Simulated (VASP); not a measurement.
# La3GaBr3 in VASP: notebook

Runs on La3GaBr3. Level: PBE. Tasks: single point.

Program: VASP 6.6.1. These are calculated values, not measurements. Logs are shortened: lines on timing, memory, paths and dates and some standing lists are left out, and cuts for length are marked.

## (1) The cell of the first run

The cell holds a disordered packing, 7 atoms: a = 5.966 Å, b = 6.075 Å, c = 6.797 Å, α = 83.14°, β = 104.33°, γ = 96.18°.

## (2) Single point, PBE

File INCAR:

```
ALGO = Normal
EDIFF = 1E-6
ENCUT = 400
GGA = PE
GGA_COMPAT = False
ISIF = 2
ISMEAR = -1
LASPH = True
LCHARG = False
LMAXMIX = 6
LREAL = False
LWAVE = False
NBANDS = 42
NELM = 200
PREC = Accurate
SIGMA = 0.05
```

File KPOINTS:

```
k-points
0
Gamma
  3 3 2
```

File POSCAR:

```
La3GaBr3
1.0
    5.9524690000     -0.2072020000     -0.3366090000
   -0.4500340000      6.0578180000     -0.1032780000
   -1.2826110000      0.8314500000      6.6225190000
La Br Ga
3 3 1
Direct
    0.3429309224      0.5832025073      0.1543271712
    0.9466585929      0.0117644608      0.8241091966
    0.3730112302      0.0450964550      0.4837880282
    0.8143931115      0.8833243220      0.2653351421
    0.8984136602      0.3423782889      0.3675491559
    0.6843732668      0.3668739246      0.9370088944
    0.1790358713      0.5577840973      0.6598966211
```

Potentials or basis: VASP PAW PBE potentials, release 64 (La, Br, Ga_d).

Launch:

```bash
cat potpaw_PBE.64/La/POTCAR potpaw_PBE.64/Br/POTCAR potpaw_PBE.64/Ga_d/POTCAR > POTCAR
mpirun -np 1 vasp_std > vasp.out
```

OUTCAR:

```text
EDIFF = 1E-6
   ENCUT = 400
   GGA = PE
   ISIF = 2
   ISMEAR = -1
   LASPH = True
   LREAL = False
   NELM = 200
   PREC = Accurate

 ion  position               nearest neighbor table
   1  0.343  0.583  0.154-   4 3.16   7 3.28
   2  0.947  0.012  0.824-   6 3.07   3 3.64
   3  0.373  0.045  0.484-   7 3.26   2 3.64
   4  0.814  0.883  0.265-   1 3.16
   5  0.898  0.342  0.368-   7 2.64
   6  0.684  0.367  0.937-   2 3.07
   7  0.179  0.558  0.660-   5 2.64   3 3.26   1 3.28

  LATTYP: Found a triclinic cell.
 ALAT       =     6.7966284278
 B/A-ratio  =     1.1558034262
 C/A-ratio  =     0.8938828161
 COS(alpha) =     0.0215982439
 COS(beta)  =     0.1193938592
 COS(gamma) =     0.6772251926

  Lattice vectors:

 A1 = (  -1.2826110000,   0.8314500000,   6.6225190000)
 A2 = (   4.6698580000,   0.6242480000,   6.2859100000)
 A3 = (  -0.4500340000,   6.0578180000,  -0.1032780000)

Analysis of symmetry for initial positions (statically):
=====================================================================
 Subroutine PRICEL returns:
 Original cell was already a primitive cell.

 Routine SETGRP: Setting up the symmetry group for a
 triclinic supercell.

 Subroutine GETGRP returns: Found  1 space group operations
 (whereof  1 operations were pure point group operations)
 out of a pool of  2 trial point group operations.

The static configuration has the point symmetry C_1 .

Analysis of symmetry for dynamics (positions and initial velocities):
=====================================================================
 Subroutine PRICEL returns:
 Original cell was already a primitive cell.

 Routine SETGRP: Setting up the symmetry group for a
 triclinic supercell.

 Subroutine GETGRP returns: Found  1 space group operations
 (whereof  1 operations were pure point group operations)
 out of a pool of  2 trial point group operations.

The dynamic configuration has the point symmetry C_1 .

 Subroutine INISYM returns: Found  1 space group operations
 (whereof  1 operations are pure point group operations),
 and found     1 'primitive' translations

----------------------------------------------------------------------------------------

                                     Primitive cell

  volume of cell :     236.1780

  direct lattice vectors                    reciprocal lattice vectors
     5.952469000 -0.207202000 -0.336609000     0.170227085  0.013179995  0.031313859
    -0.450034000  6.057818000 -0.103278000     0.004625011  0.165081454 -0.019830050
    -1.282611000  0.831450000  6.622519000     0.008724419  0.003244353  0.152282314

  length of vectors
     5.965578386  6.075389359  6.796628428     0.173584362  0.166332523  0.152566525

  position of ions in fractional coordinates (direct lattice)
     0.342930922  0.583202507  0.154327171
     0.946658593  0.011764461  0.824109197
     0.373011230  0.045096455  0.483788028
     0.814393112  0.883324322  0.265335142
     0.898413660  0.342378289  0.367549156
     0.684373267  0.366873925  0.937008894
     0.179035871  0.557784097  0.659896621

  ion indices of the primitive-cell ions
   primitive index   ion index
                 1           1
                 2           2
                 3           3
                 4           4
                 5           5
                 6           6
                 7           7

----------------------------------------------------------------------------------------

 KPOINTS: k-points

Automatic generation of k-mesh.
 Grid dimensions read from file:
 generate k-points for:    3    3    2

 Generating k-lattice:

  Cartesian coordinates                     Fractional coordinates (reciprocal lattice)
     0.056742362  0.004393332  0.010437953     0.333333333  0.000000000  0.000000000
     0.001541670  0.055027151 -0.006610017    -0.000000000  0.333333333  0.000000000
     0.004362210  0.001622176  0.076141157     0.000000000  0.000000000  0.500000000

  Length of vectors
     0.057861454  0.055444174  0.076283262

  Shift w.r.t. Gamma in fractional coordinates (k-lattice)
     0.000000000  0.000000000  0.000000000

 Subroutine IBZKPT returns following result:
 ===========================================

 Found     10 irreducible k-points:

 Following reciprocal coordinates:
            Coordinates               Weight
  0.000000  0.000000  0.000000      1.000000
  0.333333  0.000000 -0.000000      2.000000
  0.000000  0.333333  0.000000      2.000000
  0.333333  0.333333 -0.000000      2.000000
 -0.333333  0.333333  0.000000      2.000000
  0.000000  0.000000  0.500000      1.000000
  0.333333 -0.000000  0.500000      2.000000
  0.000000  0.333333  0.500000      2.000000
  0.333333  0.333333  0.500000      2.000000
 -0.333333  0.333333  0.500000      2.000000
   k-points           NKPTS =     10   k-points in BZ     NKDIM =     10   number of bands    NBANDS=     42
   number of dos      NEDOS =    301   number of ions     NIONS =      7
   total plane-waves  NPLWV =  76800
   dimension x,y,z NGX =    40 NGY =   40 NGZ =   48
   dimension x,y,z NGXF=    80 NGYF=   80 NGZF=   96
   ions per type =               3   3   1
   NGX,Y,Z   is equivalent  to a cutoff of  11.15, 10.95, 11.74 a.u.
   NGXF,Y,Z  is equivalent  to a cutoff of  22.29, 21.89, 23.48 a.u.
 SYSTEM =  unknown system
   PREC   = accura    normal or accurate (medium, high low for compatibility)
   ISTART =      0    job   : 0-new  1-cont  2-samecut
   ICHARG =      2    charge: 1-file 2-atom 10-const
   ISPIN  =      1    spin polarized calculation?
   LNONCOLLINEAR =      F non collinear calculations
   LSORBIT =      F    spin-orbit coupling
   LASPH  =      T    aspherical Exc in radial PAW
   ENCUT  =  400.0 eV  29.40 Ry    5.42 a.u.   9.73  9.91 11.08*2*pi/ulx,y,z
   NELM   =    200;   NELMIN=  2; NELMDL= -5     # of ELM steps
   EDIFF  = 0.1E-05   stopping-criterion for ELM
   LREAL  =      F    real-space projection
   EDIFFG = 0.1E-04   stopping-criterion for IOM
   NSW    =      0    number of steps for IOM
   IBRION =     -1    ionic relax: 0-MD 1-quasi-New 2-CG
   NFREE  =      0    steps in history (QN), initial steepest desc. (CG)
   ISIF   =      2    stress and relaxation
   ISYM   =      2    0-nonsym 1-usesym 2-fastsym
   POTIM  = 0.5000    time-step for ionic-motion
   TEBEG  =    0.0;   TEEND  =   0.0 temperature during run
   PSTRESS=    0.0 pullay stress
   NELECT =      67.0000    total number of electrons
   NUPDOWN=      -1.0000    fix difference up-down
   EMIN   =  10.00;   EMAX   =-10.00  energy-range for DOS
   EFERMI =   0.00;   METHOD = LEGACY
   ISMEAR =    -1;   SIGMA  =   0.05  broadening in eV -4-tet -1-fermi 0-gaus
   EFERMI_NEDOS =   21; number of points for ismear=-14 and -15
   IALGO  =     38    algorithm
   IMIX   =      4    mixing-type and parameters
     AMIX     =   0.40;   BMIX     =  1.00
     AMIX_MAG =   1.60;   BMIX_MAG =  1.00
  volume/ion in A,a.u.               =      33.74       227.69
  Fermi-wavevector in a.u.,A,eV,Ry     =   1.075689  2.032757 15.743388  1.157106
  Thomas-Fermi vector in A             =   2.211552
   LORBIT       =      0    0 simple, 1 ext, 2 COOP (PROOUT), +10 PAW based schemes
   GGA     = PE    functional components
   LHFCALC =     F    Hartree Fock is set to
   AEXX    =    0.0000 exact exchange contribution
   IVDW    =     0    specifies the selected vdW correction
   LEPSILON=     F    determine dielectric tensor
   LRPA    =     F    only Hartree local field effects (RPA)
 non-spin polarized calculation
  energy-cutoff  :      400.00
  volume of cell :      236.18
 maximum number of plane-waves:      4302
   NGX = 19   NGY = 19   NGZ = 23

 number of electron      67.0000000 magnetization

 Free energy of the ion-electron system (eV)
  ---------------------------------------------------
  ext. energy  EPLUGINS =         0.00000000
  ---------------------------------------------------
  free energy    TOTEN  =       -26.23776454 eV

  energy without entropy =      -26.17422113  energy(sigma->0) =      -26.20599283

 E-fermi :   5.5570     XC(G=0):  -8.9310

 val. band max:        5.5464363248   @ k =  -0.3333   0.3333   0.5000
 cond. band min:       5.5932083142   @ k =   0.3333   0.3333  -0.0000
 fundamental gap:      0.0467719894
 Fermi energy:         5.5570398430

 k-point     1 :       0.0000    0.0000    0.0000
  band No.  band energies     occupation
      1     -28.1890      2.00000
      2     -28.1465      2.00000
      3     -28.0162      2.00000
      4     -12.1734      2.00000
      5     -12.1077      2.00000
      6     -12.0114      2.00000
[... 34 lines left out ...]
     41       6.5274      0.00000
     42       6.5593      0.00000

 k-point     2 :       0.3333    0.0000   -0.0000
  band No.  band energies     occupation
      1     -28.1807      2.00000
      2     -28.1498      2.00000
      3     -28.0212      2.00000
      4     -12.2989      2.00000
      5     -12.1115      2.00000
      6     -12.0648      2.00000
[... 34 lines left out ...]
     41       6.4929      0.00000
     42       6.5580      0.00000

 k-point     3 :       0.0000    0.3333    0.0000
  band No.  band energies     occupation
      1     -28.1795      2.00000
      2     -28.1524      2.00000
      3     -28.0199      2.00000
      4     -12.1437      2.00000
      5     -12.1148      2.00000
      6     -12.0411      2.00000
[... 34 lines left out ...]
     41       6.4817      0.00000
     42       6.5510      0.00000

 k-point     4 :       0.3333    0.3333   -0.0000
  band No.  band energies     occupation
      1     -28.1758      2.00000
      2     -28.1492      2.00000
      3     -28.0267      2.00000
      4     -12.2826      2.00000
      5     -12.1097      2.00000
      6     -12.0362      2.00000
[... 34 lines left out ...]
     41       6.5016      0.00000
     42       6.5093      0.00000

 k-point     5 :      -0.3333    0.3333    0.0000
  band No.  band energies     occupation
      1     -28.1726      2.00000
      2     -28.1530      2.00000
      3     -28.0260      2.00000
      4     -12.2082      2.00000
      5     -12.1244      2.00000
      6     -12.0770      2.00000
[... 34 lines left out ...]
     41       6.4626      0.00000
     42       6.5303      0.00000

 k-point     6 :       0.0000    0.0000    0.5000
  band No.  band energies     occupation
      1     -28.1752      2.00000
      2     -28.1617      2.00000
      3     -28.0149      2.00000
      4     -12.1902      2.00000
      5     -12.0893      2.00000
      6     -12.0418      2.00000
[... 34 lines left out ...]
     41       6.5050      0.00000
     42       6.5492      0.00000

 k-point     7 :       0.3333   -0.0000    0.5000
  band No.  band energies     occupation
      1     -28.1797      2.00000
      2     -28.1505      2.00000
      3     -28.0214      2.00000
      4     -12.4216      2.00000
      5     -12.0904      2.00000
      6     -11.9869      2.00000
[... 34 lines left out ...]
     41       6.4823      0.00000
     42       6.5490      0.00000

 k-point     8 :       0.0000    0.3333    0.5000
  band No.  band energies     occupation
      1     -28.1751      2.00000
      2     -28.1561      2.00000
      3     -28.0206      2.00000
      4     -12.1930      2.00000
      5     -12.1006      2.00000
      6     -12.0460      2.00000
[... 34 lines left out ...]
     41       6.5291      0.00000
     42       6.5477      0.00000

 k-point     9 :       0.3333    0.3333    0.5000
  band No.  band energies     occupation
      1     -28.1723      2.00000
      2     -28.1532      2.00000
      3     -28.0261      2.00000
      4     -12.3499      2.00000
      5     -12.1713      2.00000
      6     -12.0191      2.00000
[... 34 lines left out ...]
     41       6.4761      0.00000
     42       6.5109      0.00000

 k-point    10 :      -0.3333    0.3333    0.5000
  band No.  band energies     occupation
      1     -28.1756      2.00000
      2     -28.1493      2.00000
      3     -28.0268      2.00000
      4     -12.3287      2.00000
      5     -12.1100      2.00000
      6     -12.0825      2.00000
[... 34 lines left out ...]
     41       6.4807      0.00000
     42       6.4899      0.00000

------------------------ aborting loop because EDIFF is reached ----------------------------------------

  FORCE on cell =-STRESS in cart. coord.  units (eV):
  Direction    XX          YY          ZZ          XY          YZ          ZX
  --------------------------------------------------------------------------------------
  -------------------------------------------------------------------------------------
  Total       -4.5178936      0.3554948     -0.8618362     -0.4671440     -0.3593461      4.3177017
  in kB      -30.6483584      2.4115955     -5.8465001     -3.1689984     -2.4377217     29.2903021
  external PRESSURE =     -11.3610877 kB  Pullay stress =       0.0000000 kB

 VOLUME and BASIS-vectors are now :
 -----------------------------------------------------------------------------
  energy-cutoff  :      400.00
  volume of cell :      236.18
      direct lattice vectors                 reciprocal lattice vectors
     5.952469000 -0.207202000 -0.336609000     0.170227085  0.013179995  0.031313859
    -0.450034000  6.057818000 -0.103278000     0.004625011  0.165081454 -0.019830050
    -1.282611000  0.831450000  6.622519000     0.008724419  0.003244353  0.152282314

 POSITION                                       TOTAL-FORCE (eV/Angst)
 -----------------------------------------------------------------------------------
      1.58088      3.59019      0.84637         0.062232     -0.456549     -0.282501
      4.57265      0.56032      5.13781        -0.158388      0.286831      0.410207
      1.57953      0.59814      3.07368        -0.312730      0.524102     -0.362300
      4.10980      5.40289      1.39183        -0.354728     -1.317856     -0.458023
      4.72228      2.19351      2.09633         0.209778      0.672258      2.141268
      2.70679      2.85973      5.93710        -0.153214      0.034044     -1.682721
     -0.03171      3.89053      4.25231         0.707050      0.257171      0.234070
 -----------------------------------------------------------------------------------
    total drift:                               -0.002390     -0.001513      0.000641

  FREE ENERGIE OF THE ION-ELECTRON SYSTEM (eV)
  ---------------------------------------------------
  free  energy   TOTEN  =       -26.2377645436 eV

  energy  without entropy=      -26.1742211258  energy(sigma->0) =      -26.20599283
```

It took 2.4 min on 1 thread of Intel Xeon 8481C, shared host; peak memory 0.3 GiB.

What came out:

* Free energy: -26.2378 eV
* Pressure: -1.1 GPa
* Largest force: 2.254 eV/Å
* Band gap on the k mesh: zero (an odd number of electrons rules out a gap without spin polarisation)

Forces on the atoms (eV/Å):
```
La   0.062 -0.457 -0.283
La  -0.158  0.287  0.410
La  -0.313  0.524 -0.362
Br  -0.355 -1.318 -0.458
Br   0.210  0.672  2.141
Br  -0.153  0.034 -1.683
Ga   0.707  0.257  0.234
```

Stress tensor (GPa, compression positive):
```
-3.06 -0.32  2.93
-0.32  0.24 -0.24
 2.93 -0.24 -0.58
```

Levels at points of the mesh, in eV from the Fermi level:
```csv
k point,band 31,band 32,band 33,band 34,band 35,band 36
"(0.00, 0.00, 0.00)",-1.02,-0.67,-0.31,0.26,0.31,0.50
"(0.00, 0.00, 0.50)",-1.34,-0.58,-0.39,-0.12,0.33,0.34
```

Caveat: the k points lie up to 0.48 Å⁻¹ apart, too coarse for converged energies and pressures of a metal; spin-orbit coupling is left out, which moves the levels of the heavy elements; an odd number of electrons without spin polarisation forces a metal; a magnetic or distorted state may lie lower.

(Continued in part 2 of 2.)

The gap in the log of VASP goes by the Fermi energy; the results here count the filled bands.